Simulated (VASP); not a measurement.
Set up this calculation in VASP 6.6.1, as the native input.

```
Task                   : single point
Functional             : PBE
Potentials or basis    : VASP PAW PBE potentials, release 64 (Ba_sv, Sb, P)
Cutoff                 : 500 eV
k mesh                 : 3 × 3 × 3
Occupations            : gaussian, width 0.01 eV
Spin                   : no spin polarisation
Dipole correction      : no
Further INCAR settings : ALGO = Normal; EDIFF = 1e-06; NBANDS = 28
```

The structure of Ba3SbP lies in POSCAR:

```
Ba3SbP
1.0
    6.1131770000      0.0000000000      0.0000000000
    0.0000000000      6.1131770000      0.0000000000
    0.0000000000      0.0000000000      6.1131770000
Ba Sb P
3 1 1
Direct
    0.0000000000      0.5000000000      0.5000000000
    0.5000000000      0.0000000000      0.5000000000
    0.5000000000      0.5000000000      0.0000000000
    0.0000000000      0.0000000000      0.0000000000
    0.5000000000      0.5000000000      0.5000000000
```

These files were run (other wordings do the same):

INCAR

```
PREC = Accurate ; ENCUT = 500
EDIFF = 1E-6 ; ISMEAR = 0
SIGMA = 0.01 ; LREAL = F
LASPH = T ; NELM = 120
ALGO = Normal ; ISIF = 2
LWAVE = F ; LCHARG = F
GGA = PE ; NBANDS = 28
GGA_COMPAT = F
```

KPOINTS

```
Automatic mesh
0
Gamma
  3 3 3
```

Potentials or basis: VASP PAW PBE potentials, release 64 (Ba_sv, Sb, P).

The run is started by

```console
$ cat potpaw_PBE.64/Ba_sv/POTCAR potpaw_PBE.64/Sb/POTCAR potpaw_PBE.64/P/POTCAR > POTCAR
$ mpirun -np 1 vasp_std > vasp.out
```

It gave:

- Pressure: 0.0 GPa
- Band gap on the k mesh: 0.27 eV

Caveat: semilocal functionals underestimate gaps, and a narrow one can read as zero; spin-orbit coupling is left out, which moves the levels of the heavy elements; an odd mesh through Γ misses points on the zone boundary, where band edges can lie.

It took 31 s on 1 thread of Intel Xeon 8481C (shared host), peak memory 0.32 GiB.
